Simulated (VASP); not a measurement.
A run of VASP 6.6.1 is set up as follows.

INCAR

```
PREC = Accurate ; ENCUT = 500
EDIFF = 1E-7 ; ISMEAR = 0
SIGMA = 0.01 ; LREAL = False
LASPH = True ; NELM = 120
ALGO = Normal ; ISIF = 3
LWAVE = False ; LCHARG = False
GGA = PE ; IVDW = 12
IBRION = 2 ; NSW = 100
EDIFFG = -0.002 ; GGA_COMPAT = False
NELMIN = 4
```

File KPOINTS:

```
regular mesh
0
Gamma
  10 10 10
```

File POSCAR:

```
SnTe
1.0
    0.0000000000      3.1546262175      3.1546262175
    3.1546262175      0.0000000000      3.1546262175
    3.1546262175      3.1546262175      0.0000000000
Sn Te
1 1
Direct
    0.0000000000      0.0000000000      0.0000000000
    0.5000000000      0.5000000000      0.5000000000
```

Potentials or basis: VASP PAW PBE potentials, release 64 (Sn_d, Te).

Run with:

```sh
$ cat potpaw_PBE.64/Sn_d/POTCAR potpaw_PBE.64/Te/POTCAR > POTCAR
$ mpirun -np 1 vasp_std > vasp.out
```

(1) Predict the dispersion energy per atom.

(2) Estimate the band gap on the k mesh.

Results:

(1) -0.400 eV.

(2) 0.09 eV.

Caveat: semilocal functionals underestimate gaps, and a narrow one can read as zero; spin-orbit coupling is left out, which moves the levels of the heavy elements.

Time and hardware: the PBE+D3(BJ) cell relaxation behind this (2 atoms in its input) took 45 s of wall time on one MPI rank of Intel Xeon 8481C. The host was shared with other jobs.
